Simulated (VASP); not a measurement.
A run of VASP 6.6.1 is set up as follows.

File INCAR:

```
SYSTEM = Mg15GaO16
PREC = Accurate
ENCUT = 520
EDIFF = 1E-6
ISMEAR = -1
SIGMA = 0.05
LREAL = Auto
LASPH = .True.
NELM = 120
ALGO = Normal
ISIF = 2
LWAVE = .False.
LCHARG = .False.
GGA = PS
NBANDS = 177
ISYM = -1
GGA_COMPAT = .False.
```

Contents of KPOINTS:

```
explicit points
1
Reciprocal
  0.25000000   0.25000000   0.25000000 1
```

Contents of POSCAR:

```
Mg15GaO16
1.0
    8.4288080000      0.0000000000      0.0000000000
    0.0000000000      8.4288080000      0.0000000000
    0.0000000000      0.0000000000      8.4288080000
O Mg Ga
32 30 2
Direct
    0.2512370000      0.9795550000      0.9997890000
    0.2520890000      0.9963350000      0.4996930000
    0.2524260000      0.5197530000      0.9993580000
    0.2592290000      0.5029690000      0.4995670000
    0.7494770000      0.9965280000      0.9996840000
    0.7482400000      0.9987440000      0.4996730000
    0.7486660000      0.5032570000      0.9996220000
    0.7420350000      0.5009580000      0.4996080000
    0.9800430000      0.2506550000      0.9999070000
    0.9969750000      0.2515220000      0.4997170000
    0.9970650000      0.7489700000      0.9997210000
    0.9993070000      0.7476920000      0.4996830000
    0.5202200000      0.2519250000      0.9993980000
    0.5035760000      0.2587030000      0.4996010000
    0.5037850000      0.7481000000      0.9996480000
    0.5015240000      0.7413910000      0.4995960000
    0.0001650000      0.9995870000      0.2505380000
    0.0003000000      0.9997660000      0.7489700000
    0.0003170000      0.4997460000      0.2516620000
    0.0004180000      0.4997970000      0.7476660000
    0.5003290000      0.9996910000      0.2516300000
    0.5004280000      0.9998240000      0.7476380000
    0.5003270000      0.4997860000      0.2577350000
    0.5005790000      0.5000510000      0.7412620000
    0.2507670000      0.2500840000      0.2703100000
    0.2513430000      0.2506250000      0.7292580000
    0.2508700000      0.7489660000      0.2536230000
    0.2509350000      0.7490290000      0.7455950000
    0.7494970000      0.2502920000      0.2536930000
    0.7495390000      0.2503880000      0.7456420000
    0.7496590000      0.7490860000      0.2514250000
    0.7498460000      0.7492380000      0.7478620000
    0.0003360000      0.9997450000      0.9996860000
    0.0007150000      0.0002000000      0.4996970000
    0.0004500000      0.4995770000      0.9995960000
    0.0005410000      0.4991990000      0.4996800000
    0.5000280000      0.9999410000      0.9997140000
    0.4996430000      0.0002290000      0.4996440000
    0.5001290000      0.4995640000      0.9996430000
    0.2481520000      0.2479060000      0.4997400000
    0.2498350000      0.7498520000      0.9998350000
    0.2486750000      0.7511910000      0.4995920000
    0.7503670000      0.2490890000      0.9994820000
    0.7517920000      0.2481440000      0.4996830000
    0.7506820000      0.7502130000      0.9997580000
    0.7518360000      0.7513220000      0.4996450000
    0.2497700000      0.9999090000      0.2490820000
    0.2499250000      0.9997360000      0.7503210000
    0.2486510000      0.4991160000      0.2474740000
    0.2488400000      0.4995690000      0.7517070000
    0.7506920000      0.0002060000      0.2487540000
    0.7507260000      0.0001340000      0.7505880000
    0.7519190000      0.4992290000      0.2474990000
    0.7519100000      0.4993640000      0.7518090000
    0.0002770000      0.2492010000      0.2489050000
    0.0004270000      0.2493230000      0.7504080000
    0.0007420000      0.7501760000      0.2487510000
    0.0007610000      0.7502550000      0.7505990000
    0.4998450000      0.2481720000      0.2475440000
    0.4999590000      0.2482640000      0.7516590000
    0.4997920000      0.7513060000      0.2475950000
    0.4998860000      0.7513800000      0.7517780000
    0.4996660000      0.4990770000      0.4996560000
    0.2489540000      0.2485420000      0.9996200000
```

Potentials or basis: VASP PAW PBE potentials, release 64 (O, Mg, Ga_d).

Run with:

```console
$ cat potpaw_PBE.64/O/POTCAR potpaw_PBE.64/Mg/POTCAR potpaw_PBE.64/Ga_d/POTCAR > POTCAR
$ mpirun -np 1 vasp_std > vasp.out
```

Task: Predict the pressure.

Result: 2.9 GPa.

Task: Predict the largest force.

Result: 0.044 eV/Å.

Task: What does it give for the band gap on the k mesh?

Result: 1.39 eV.

Forces on the atoms (eV/Å):
```
O    0.000 -0.009  0.004
O    0.001  0.003 -0.002
O    0.009  0.006  0.004
O   -0.042  0.012  0.002
O    0.005 -0.006 -0.001
O   -0.004 -0.004  0.001
O   -0.004  0.004  0.001
O    0.037  0.003  0.002
O   -0.009  0.000 -0.006
O   -0.008  0.003 -0.001
O   -0.006  0.003 -0.003
O   -0.005 -0.001  0.000
O    0.006  0.004  0.002
O    0.010 -0.041  0.000
O    0.005 -0.004  0.001
O    0.001  0.039  0.004
O   -0.001 -0.001 -0.001
O    0.000 -0.005 -0.005
O   -0.004  0.000  0.006
O   -0.007  0.006 -0.006
O    0.003  0.000  0.011
O    0.001 -0.006 -0.004
O    0.004  0.003 -0.037
O    0.001  0.001  0.044
O    0.006  0.011  0.003
O    0.000  0.011 -0.011
O    0.001 -0.001  0.007
O    0.002 -0.002 -0.005
O    0.003  0.001  0.002
O    0.003 -0.001 -0.004
O   -0.001 -0.002  0.009
O   -0.007 -0.004 -0.003
Mg   0.005  0.004  0.006
Mg  -0.003 -0.006 -0.001
Mg   0.001 -0.005  0.004
Mg   0.013 -0.003 -0.002
Mg  -0.004  0.001 -0.005
Mg   0.003  0.002  0.000
Mg  -0.002 -0.001 -0.004
Mg   0.002 -0.013  0.003
Mg  -0.008  0.004 -0.008
Mg   0.004 -0.004  0.001
Mg  -0.003  0.004  0.010
Mg  -0.005  0.003 -0.001
Mg   0.003 -0.002 -0.004
Mg  -0.003 -0.003  0.000
Mg   0.001 -0.007 -0.006
Mg   0.002  0.009  0.006
Mg   0.004  0.005  0.000
Mg   0.002 -0.010 -0.002
Mg  -0.001 -0.002  0.004
Mg   0.000  0.007 -0.001
Mg  -0.005  0.000 -0.001
Mg   0.002  0.001 -0.004
Mg   0.002  0.002  0.007
Mg   0.002  0.003  0.003
Mg  -0.001 -0.003  0.003
Mg   0.004 -0.004  0.001
Mg  -0.006  0.001 -0.004
Mg  -0.004  0.004  0.002
Mg   0.000 -0.002 -0.003
Mg   0.001  0.003 -0.003
Ga  -0.006 -0.002 -0.010
Ga  -0.001 -0.009 -0.002
```

Caveat: the PAW data sets were made with another functional, which shifts forces and pressure a little.

Timing: the PBEsol single point behind this (64 atoms in its input) needed 4.9 min on one MPI rank of AMD EPYC 7R13 (Zen 3). The host was shared, so the time is rough.
